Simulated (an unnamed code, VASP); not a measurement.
**SiNi2 in VASP and in the unnamed code**

INCAR

```
PREC = Accurate
ENCUT = 520
EDIFF = 1E-6
ISMEAR = 0
SIGMA = 0.015
LREAL = F
LASPH = T
NELM = 150
ALGO = Normal
ISIF = 2
LWAVE = F
LCHARG = F
ISPIN = 2
MAGMOM = 1 1 1 1 1 1 1 1 0 0 0 0
LORBIT = 11
LMAXMIX = 4
GGA = PE
NBANDS = 64
KPAR = 2
```

The input KPOINTS:

```
regular mesh
0
Gamma
  6 7 4
```

File POSCAR:

```
SiNi2
1.0
    4.9900000000      0.0000000000      0.0000000000
    0.0000000000      3.7200000000      0.0000000000
    0.0000000000      0.0000000000      7.0300000000
Ni Si
8 4
Direct
    0.3250000000      0.7500000000      0.9370000000
    0.6750000000      0.2500000000      0.0630000000
    0.1750000000      0.2500000000      0.4370000000
    0.8250000000      0.7500000000      0.5630000000
    0.4580000000      0.7500000000      0.2970000000
    0.5420000000      0.2500000000      0.7030000000
    0.0420000000      0.2500000000      0.7970000000
    0.9580000000      0.7500000000      0.2030000000
    0.7860000000      0.7500000000      0.8860000000
    0.2140000000      0.2500000000      0.1140000000
    0.7140000000      0.2500000000      0.3860000000
    0.2860000000      0.7500000000      0.6140000000
```

The input input.yaml:

```yaml
crystal:
  lattice:
    - [4.99, 0.0, 0.0]
    - [0.0, 3.72, 0.0]
    - [0.0, 0.0, 7.03]
  atoms:
    - { symbol: Ni, position: [0.325, 0.75, 0.937], spin: 1.0 }
    - { symbol: Ni, position: [0.675, 0.25, 0.063], spin: 1.0 }
    - { symbol: Ni, position: [0.175, 0.25, 0.437], spin: 1.0 }
    - { symbol: Ni, position: [0.825, 0.75, 0.563], spin: 1.0 }
    - { symbol: Ni, position: [0.458, 0.75, 0.297], spin: 1.0 }
    - { symbol: Ni, position: [0.542, 0.25, 0.703], spin: 1.0 }
    - { symbol: Ni, position: [0.042, 0.25, 0.797], spin: 1.0 }
    - { symbol: Ni, position: [0.958, 0.75, 0.203], spin: 1.0 }
    - { symbol: Si, position: [0.786, 0.75, 0.886] }
    - { symbol: Si, position: [0.214, 0.25, 0.114] }
    - { symbol: Si, position: [0.714, 0.25, 0.386] }
    - { symbol: Si, position: [0.286, 0.75, 0.614] }
hamiltonian:
  xc: pbe
  pseudopotentials: { kind: paw }
magnetization:
  spin_polarized: true
kpoints:
  mp_grid: { grid: [6, 7, 4] }
scf:
  occupations: { method: gaussian, width: 0.015 }
output:
  forces: true
  stress: true
  eigenvalues: true
```

Alike in both runs: task single point; functional PBE; k mesh 6 × 7 × 4; occupations gaussian, width 0.015 eV; collinear spin.

|  | VASP | unnamed code |
| --- | --- | --- |
| version | VASP 6.6.1 | unnamed code |
| potentials or method | VASP PAW PBE potentials, release 64 (Ni, Si) | unnamed-code PAW |
| plane-wave cutoff (eV) | 520 | 420 |
| valence electrons in the cell | 96 | 160 |

VASP gave:

| Item | Value |
| --- | --- |
| gap on the k mesh at the Fermi level (eV) | none |
| pressure (GPa) | 3.5 |
| traceless stress, the component that is largest in VASP (GPa) | -0.61 |
| rms of the force components (eV/Å) | 0.144 |
| net moment per atom (μB) | 0.01 |

Estimate the unnamed code's values.

gap on the k mesh at the Fermi level (eV): none; pressure (GPa): 3.4; traceless stress, the component that is largest in VASP (GPa): -0.55; rms of the force components (eV/Å): 0.144; net moment per atom (μB): 0.01.

Atom by atom the forces differ by 0.005 eV/Å (rms over components). A gap of «none» marks a metal or a gap that the smearing closes. VASP's potentials hold 96 valence electrons a cell and the unnamed code's 160, so a difference there can come from the potentials and not from the codes.

Run times:

- unnamed code: 38 s of wall time on 4 threads of an Arm Neoverse V2, started by `dft run input.yaml --threads 4 --pin off --max-ram 11264MiB --backend cpu --events-out ev --progress --plain --runs-dir out`.

Each time is that of a single run on a shared host, so it is rough. A run may also have computed things that aren't shown. The unnamed code was a development build.
